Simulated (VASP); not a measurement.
Runs of VASP 6.6.1 on Rh. The structure is that of space group Fm-3m (No. 225), or close to it. The cells are those of the table. 

| cell | gap on the mesh (eV) | pressure (GPa) |
| --- | --- | --- |
| a = 2.682, b = 2.682, c = 2.689 Å, angles 59.9, 59.9, 60.2°, 1 atom | none | (a) |
| a = 2.662, b = 2.662, c = 2.689 Å, angles 59.7, 59.7, 60.7°, 1 atom | none | (b) |
| a = 2.676, b = 2.676, c = 2.689 Å, angles 59.8, 59.8, 60.3°, 1 atom | none | 3.5 |
| a = 2.703, b = 2.703, c = 2.689 Å, angles 60.2, 60.2, 59.7°, 1 atom | none | -2.2 |
| a = 2.696, b = 2.696, c = 2.689 Å, angles 60.1, 60.1, 59.8°, 1 atom | none | -0.8 |

Alike in all rows: task single point; level r2SCAN; potentials or basis VASP PAW PBE potentials, release 64 (Rh_pv); no spin polarisation; k mesh 22 × 22 × 22; cutoff (eV) 520; smearing gaussian 0.15 eV.

Estimate the missing entries.

(a) 2.0; (b) 6.7.

Caveats: the PAW data sets were made with another functional, which shifts forces and pressure a little; an empty level that is flat over the whole mesh can mark a ghost state of the potentials, or a narrow d or f band (at least some runs); the stress differs along the axes, from 5 to 10 GPa (at least some runs); the cell stands under pressure (at least some runs).

A k mesh can miss the band edges, and the runs leave out spin-orbit coupling on Rh.

A gap of «none» marks levels without a gap at the run's occupations.

Run times: 5 timed runs behind this (r2SCAN single point) needed 3.1 to 3.8 min of wall time each (median 3.1 min), on one MPI rank of Intel Xeon 6975P-C (Granite Rapids). Launch command: `mpirun -np 1 vasp_std > vasp.out`. The machines were shared with other jobs.
